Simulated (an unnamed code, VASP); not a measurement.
# Two plane-wave programs on AlN

```
Al N
1.0
     3.11358    0.00000    0.00000
    -1.55679    2.69644    0.00000
     0.00000    0.00000    4.98313
Al N
2 2
Direct
  0.33333 0.66667 0.94690
  0.66667 0.33333 0.44690
  0.33333 0.66667 0.43510
  0.66667 0.33333 0.93510
```

Change from the starting cell: polar distortion scaled by 0.10.

Alike in both runs: task single point; functional LDA; k mesh 9 × 9 × 6; no spin polarisation.

```csv
,VASP,unnamed code
version,VASP 6.6.1,unnamed code
potentials or method,"VASP PAW LDA potentials, release 64 (Al, N), cutoff 520 eV","scalar-relativistic, plane waves, PAW"
occupations,"gaussian, width 0.01 eV",fixed
valence electrons in the cell,16,16
```

The unnamed code gave:

```
gap on the k mesh at the Fermi level (eV)                     : 2.75
least direct gap on the mesh (eV)                             : 2.75
pressure (GPa)                                                : 3.3
traceless stress, the component that is largest in VASP (GPa) : -17.75
rms of the force components (eV/Å)                            : 0.198
```

Q: Which values does VASP return?

A: gap on the k mesh at the Fermi level (eV): 2.76; least direct gap on the mesh (eV): 2.76; pressure (GPa): 4.0; traceless stress, the component that is largest in VASP (GPa): -18.56; rms of the force components (eV/Å): 0.202.

LDA's correlation is that of Perdew and Zunger in VASP and of Perdew and Wang (1992) in the unnamed code. Atom by atom the forces differ by 0.004 eV/Å (rms over components).

Run times:

- unnamed code: 1.4 s of wall time on 4 threads of an Intel Xeon Platinum 8488C (Sapphire Rapids), started by `dft run input.yaml --threads 4 --pin off --max-ram 10240MiB --backend cpu --events-out ev --progress --plain --runs-dir out`.

Each time is that of a single run on a shared host, so it is rough. A time includes anything else that the run computed. The unnamed code was a development build. These times show the scale of the cost.
